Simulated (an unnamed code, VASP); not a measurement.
# O: VASP beside the unnamed code

The input INCAR:

```
SYSTEM = O
PREC = Accurate
ENCUT = 1340
EDIFF = 1E-6
ISMEAR = -1
SIGMA = 0.05
LREAL = .FALSE.
LASPH = .TRUE.
NELM = 120
ALGO = Normal
ISIF = 2
LWAVE = .FALSE.
LCHARG = .FALSE.
GGA = PS
NBANDS = 13
GGA_COMPAT = .FALSE.
```

The input KPOINTS:

```
regular mesh
0
G
  10 10 7
  0 0 0
```

Contents of POSCAR:

```
O
1.0
    2.8514028533     -1.6624159400      0.0000000000
    2.8514028533      1.6624159400      0.0000000000
   -2.3944914034      0.0000000000      3.6470501824
O
2
Direct
    0.9745461700      0.9745461700      0.8444259800
    0.0254538300      0.0254538300      0.1555740200
```

input.yaml

```yaml
crystal:
  lattice:
    - [2.8514028533, -1.66241594, 0.0]
    - [2.8514028533, 1.66241594, 0.0]
    - [-2.3944914034, 0.0, 3.6470501824]
  atoms:
    - { symbol: O, position: [0.97454617, 0.97454617, 0.84442598] }
    - { symbol: O, position: [0.02545383, 0.02545383, 0.15557402] }
hamiltonian:
  xc: pbesol
  pseudopotentials: { kind: paw }
kpoints:
  mp_grid: { grid: [10, 10, 7] }
scf:
  occupations: { method: fermi_dirac, width: 0.05 }
output:
  forces: true
  stress: true
  eigenvalues: true
  write_density: true
  write_potential: true
  elf: true
  volumetric_format: npy
```

Alike in both runs: task single point; functional PBEsol; k mesh 10 × 10 × 7; occupations fermi-dirac, width 0.05 eV; no spin polarisation.

|  | VASP | unnamed code |
| --- | --- | --- |
| version | VASP 6.6.1 | unnamed code |
| potentials or method | VASP PAW PBE potentials, release 64 (O_h) | unnamed-code PAW |
| plane-wave cutoff (eV) | 1340 | 420 |
| valence electrons in the cell | 12 | 12 |

The unnamed code gave:

```
gap on the k mesh at the Fermi level (eV)                     : none
pressure (GPa)                                                : -3.7
traceless stress, the component that is largest in VASP (GPa) : 2.77
rms of the force components (eV/Å)                            : 0.490
```

**Question.** Estimate VASP's values.

**Answer.** gap on the k mesh at the Fermi level (eV): none; pressure (GPa): -3.7; traceless stress, the component that is largest in VASP (GPa): 2.57; rms of the force components (eV/Å): 0.394.

VASP's potentials were made for PBE, not for PBEsol. Atom by atom the forces differ by 0.098 eV/Å (rms over components). A gap of «none» marks a metal or a gap that the smearing closes.

Noted on VASP's run: spin is off for a triplet molecule. Noted on the unnamed code's run: spin is off for a triplet molecule.

Time and hardware:

|  | VASP | unnamed code |
| --- | --- | --- |
| wall time | not given | 3.5 s |
| run on | 1 core | 1 thread |
| processor | Intel Xeon Platinum 8259CL (Skylake/Cascade Lake) | Intel Xeon at 2.3 GHz |
| launch command | `mpirun -np 1 vasp_std > vasp.out` | `dft run input.yaml --threads 1 --pin off --max-ram 3584MiB --backend cpu --events-out ev --progress --plain --runs-dir out` |

Each time is that of a single run on a host shared with other jobs, which can slow it. A time includes anything else that the run computed. The unnamed code was a development build.
